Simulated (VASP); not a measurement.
A run of VASP 6.6.1 is set up as follows.

The input INCAR:

```
ALGO = Normal
EDIFF = 1E-6
ENCUT = 500
GGA = PS
GGA_COMPAT = F
ISIF = 2
ISMEAR = 0
LASPH = T
LCHARG = F
LREAL = F
LWAVE = F
NBANDS = 32
NELM = 120
PREC = Accurate
SIGMA = 0.1
```

Contents of KPOINTS:

```
k-points
0
Gamma
  6 6 4
```

The input POSCAR:

```
Zn
1.0
    2.1117641652     -3.5790486377      0.0000000000
    2.1117641652      3.5790486377      0.0000000000
    0.0000000000      0.0000000000      4.2291463431
Zn
4
Direct
    0.1525000000      0.8475000000      0.0785000000
    0.6525000000      0.3475000000      0.4215000000
    0.8475000000      0.1525000000      0.9215000000
    0.3475000000      0.6525000000      0.5785000000
```

Potentials or basis: VASP PAW PBE potentials, release 64 (Zn).

Command:

```console
$ cat potpaw_PBE.64/Zn/POTCAR > POTCAR
$ mpirun -np 1 vasp_std > vasp.out
```

**Question.** Estimate the largest force.

**Answer.** 0.842 eV/Å.

**Question.** Estimate the band gap on the k mesh.

**Answer.** Zero (bands 24 and 25 overlap by 5.16 eV).

**Question.** What does it give for the pressure?

**Answer.** 7.4 GPa.

Forces in eV/Å, atoms in the order of the input:
```
Zn   0.000 -0.814  0.215
Zn   0.000 -0.814 -0.215
Zn   0.000  0.814 -0.215
Zn   0.000  0.814  0.215
```

Caveat: the k points lie up to 0.37 Å⁻¹ apart, too coarse for converged energies and pressures of a metal; the PAW data sets were made with another functional, which shifts forces and pressure a little.

Time and hardware: the PBEsol single point behind this (4 atoms in its input) took 47 s of wall time on one MPI rank of Intel Xeon 8481C. The host was shared, so the time is rough.
